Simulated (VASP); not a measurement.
Set up this calculation in VASP 6.6.1, as the native input.

- Task: relaxation of cell and atoms
- Functional: r2SCAN
- Potentials or basis: VASP PAW PBE potentials, release 64 (Al)
- Cutoff: 550 eV
- k mesh: 18 × 18 × 18
- Occupations: gaussian, width 0.1 eV
- Spin: no spin polarisation
- Dipole correction: no
- Further INCAR settings: ALGO = Normal; EDIFF = 1e-07; IBRION = 2; EDIFFG = -0.002; NSW = 100; ISIF = 3

The system is Al.

```
CELL_PARAMETERS angstrom
0.00000 2.01000 2.01000
2.01000 0.00000 2.01000
2.01000 2.01000 0.00000
ATOMIC_POSITIONS crystal
Al 0.00000 0.00000 0.00000
```

One way to write it, as run:

POSCAR

```
Al
1.0
    0.0000000000      2.0100000000      2.0100000000
    2.0100000000      0.0000000000      2.0100000000
    2.0100000000      2.0100000000      0.0000000000
Al
1
Direct
    0.0000000000      0.0000000000      0.0000000000
```

INCAR.step1

```
PREC = Accurate
ENCUT = 550
ISMEAR = 0
SIGMA = 0.1
LREAL = F
LASPH = T
NELM = 120
GGA = PE
ALGO = Normal
EDIFF = 1E-5
LWAVE = T
LCHARG = F
GGA_COMPAT = F
IBRION = 2
ISIF = 3
EDIFFG = -0.005
NELMIN = 4
NSW = 100
```

INCAR.step2

```
PREC = Accurate
ENCUT = 550
EDIFF = 1E-7
ISMEAR = 0
SIGMA = 0.1
LREAL = F
LASPH = T
NELM = 120
ALGO = Normal
ISIF = 3
LWAVE = F
LCHARG = F
METAGGA = R2SCAN
LMIXTAU = T
IBRION = 2
NSW = 100
EDIFFG = -0.002
ISTART = 1
GGA_COMPAT = F
NELMIN = 4
```

KPOINTS

```
Automatic mesh
0
Gamma
  18 18 18
```

Potentials or basis: VASP PAW PBE potentials, release 64 (Al).

The run is started by

```bash
$ cat potpaw_PBE.64/Al/POTCAR > POTCAR
$ cp INCAR.step1 INCAR
$ mpirun -np 1 vasp_std > vasp.out
$ cp INCAR.step2 INCAR
$ mpirun -np 1 vasp_std > vasp.out
```

It gave:

```json
{"Relaxed volume": "15.85 Å³/atom", "Relaxed cell": "a = 2.820 Å, b = 2.820 Å, c = 2.820 Å, α = 60.00°, β = 60.00°, γ = 60.00°", "Space group after relaxing (to 0.1 Å)": "Fm-3m (No. 225)", "Energy gained by relaxing": "2.8 meV/atom", "Ionic steps": "4", "Pressure after relaxing": "0.0 GPa", "Band gap on the k mesh": "zero (an odd number of electrons rules out a gap without spin polarisation)"}
```

Caveat: the PAW data sets were made with another functional, which shifts forces and pressure a little.

It took 110 s on 1 thread of Intel(R) Xeon(R) Processor (Emerald Rapids), on a shared host, peak memory 0.15 GiB.
